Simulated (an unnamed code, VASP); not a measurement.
# LaScN2 in VASP and in the unnamed code

```
Sc N La
1.0
     3.52802    0.00000    0.00000
     0.00000    3.52802    0.00000
     0.00000    0.00000    4.95312
Sc N La
1 2 1
Direct
  0.00000 0.00000 0.00000
  0.00000 0.00000 0.50000
  0.50000 0.50000 0.00000
  0.50000 0.50000 0.50000
```

Alike in both runs: task single point; functional r2SCAN; k mesh 6 × 6 × 4; occupations fermi-dirac, width 0.02 eV; no spin polarisation.

|  | VASP | unnamed code |
| --- | --- | --- |
| version | VASP 6.6.1 | unnamed code |
| potentials or method | VASP PAW PBE potentials, release 64 (Sc_sv, N, La) | plane waves, PAW |
| plane-wave cutoff (eV) | 520 | 500 |
| valence electrons in the cell | 32 | 32 |

```tsv
	VASP	unnamed code	unnamed code less VASP
pressure (GPa)	-0.2	-0.1	+0.09
```

VASP's potentials were made for PBE, not for r2SCAN.

Neither program's run includes spin-orbit coupling.

How long it took:

|  | VASP | unnamed code |
| --- | --- | --- |
| wall time | not given | 4.3 s |
| run on | 1 core | 2 threads |
| processor | Intel Xeon Platinum 8488C (Sapphire Rapids) | Arm Neoverse V2 |
| launch command | `mpirun -np 1 vasp_std > vasp.out` | `dft run input.yaml --threads 2 --pin off --max-ram 2764MiB --backend cpu --events-out ev --progress --plain --runs-dir out` |

Each time is that of a single run on a host shared with other jobs, which can slow it. A run may also have computed things that aren't shown. The unnamed code was a development build.
